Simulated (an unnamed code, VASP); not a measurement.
# One calculation of TaN, two programs

The input POSCAR:

```
TaN
1.0
    3.0500020400      0.0000000000      0.0000000000
   -1.5250010200      2.6413792500      0.0000000000
    0.0000000000      0.0000000000      4.9400015300
Ta N
2 2
Direct
    0.3333333333      0.6666666667      0.0000000000
    0.6666666667      0.3333333333      0.5000000000
    0.3333333333      0.6666666667      0.3850000000
    0.6666666667      0.3333333333      0.8850000000
```

File INCAR.step1:

```
ALGO     = Normal         # electronic algorithm
EDIFF    = 1E-4           # SCF threshold, eV
ENCUT    = 600            # plane-wave cutoff, eV
GGA      = PE             # functional
ISMEAR   = -1             # smearing method
LASPH    = T              # aspherical terms in the spheres
LCHARG   = F              # write CHGCAR
LREAL    = F              # projectors in reciprocal space
LWAVE    = T              # write WAVECAR
NELM     = 80             # most SCF steps
PREC     = Accurate       # precision mode
SIGMA    = 0.05           # smearing width, eV
```

INCAR.step2

```
ALGO     = Normal         # electronic algorithm
EDIFF    = 1E-7           # SCF threshold, eV
EDIFFG   = -0.01          # ionic threshold
ENCUT    = 600            # plane-wave cutoff, eV
IBRION   = 2              # ionic algorithm
ISIF     = 3              # what is computed and relaxed
ISMEAR   = -1             # smearing method
ISTART   = 1            
LASPH    = T              # aspherical terms in the spheres
LCHARG   = F              # write CHGCAR
LMIXTAU  = T            
LREAL    = F              # projectors in reciprocal space
LWAVE    = F              # write WAVECAR
METAGGA  = R2SCAN         # meta-GGA
NELM     = 80             # most SCF steps
NSW      = 60             # ionic steps
PREC     = Accurate       # precision mode
SIGMA    = 0.05           # smearing width, eV
```

File KPOINTS:

```
k-points
0
Gamma
  10 10 6
```

The input input.yaml:

```yaml
crystal:
  lattice:
    - [3.05000204, 0.0, 0.0]
    - [-1.52500102, 2.64137925, 0.0]
    - [0.0, 0.0, 4.94000153]
  atoms:
    - { symbol: Ta, position: [0.3333333333, 0.6666666667, 0.0] }
    - { symbol: Ta, position: [0.6666666667, 0.3333333333, 0.5] }
    - { symbol: "N", position: [0.3333333333, 0.6666666667, 0.385] }
    - { symbol: "N", position: [0.6666666667, 0.3333333333, 0.885] }
hamiltonian:
  xc: r2scan
  pseudopotentials: { kind: paw }
kpoints:
  mp_grid: { grid: [10, 10, 6] }
scf:
  occupations: { method: fermi_dirac, width: 0.05 }
output:
  forces: true
  stress: true
  eigenvalues: true
relax:
  f_tol: 0.01
  max_steps: 40
  cell: { stress_tol: 0.05 }
```

Alike in both runs: task relaxation of cell and atoms; functional r2SCAN; k mesh 10 × 10 × 6; occupations fermi-dirac, width 0.05 eV; no spin polarisation.

|  | VASP | unnamed code |
| --- | --- | --- |
| version | VASP 6.6.1 | unnamed code |
| potentials or method | VASP PAW PBE potentials, release 64 (Ta_pv, N) | unnamed-code PAW |
| plane-wave cutoff (eV) | 600 | 500 |
| valence electrons in the cell | 32 | 36 |

The unnamed code gave:

```
gap on the k mesh at the Fermi level, each at its own relaxed structure (eV) : none
relaxed volume (Å³/atom)                                                     : 12.95
relaxed cell length with the largest relative difference (Å)                 : 3.136
```

Task: What did VASP give for the same quantities?

Result: gap on the k mesh at the Fermi level, each at its own relaxed structure (eV): none; relaxed volume (Å³/atom): 12.99; relaxed cell length with the largest relative difference (Å): 3.144.

VASP's potentials were made for PBE, not for r2SCAN. A gap of «none» marks a metal or a gap that the smearing closes. VASP's potentials hold 32 valence electrons a cell and the unnamed code's 36, so a difference there can come from the potentials and not from the codes.

Spin-orbit coupling is off throughout. Noted on VASP's run: the volume moved by over 15 %. Noted on the unnamed code's run: the volume moved by over 15 %; the plane-wave basis is chosen anew once the cell has moved, so the energies of steps on either side of that aren't comparable.

Time and hardware:

|  | VASP | unnamed code |
| --- | --- | --- |
| wall time | not given | 87 s |
| run on | 1 core | 2 threads |
| processor | Intel Xeon Platinum 8488C (Sapphire Rapids) | Arm Neoverse V1 |
| launch command | `mpirun -np 1 vasp_std > vasp.out` | `dft run input.yaml --threads 2 --pin off --max-ram 5632MiB --backend cpu --events-out ev --progress --plain --runs-dir out` |

Each run was timed once on a shared host, so it is rough. The unnamed code's time covers its whole relaxation, of 13 steps. The unnamed code was a development build. These times show the scale of the cost.
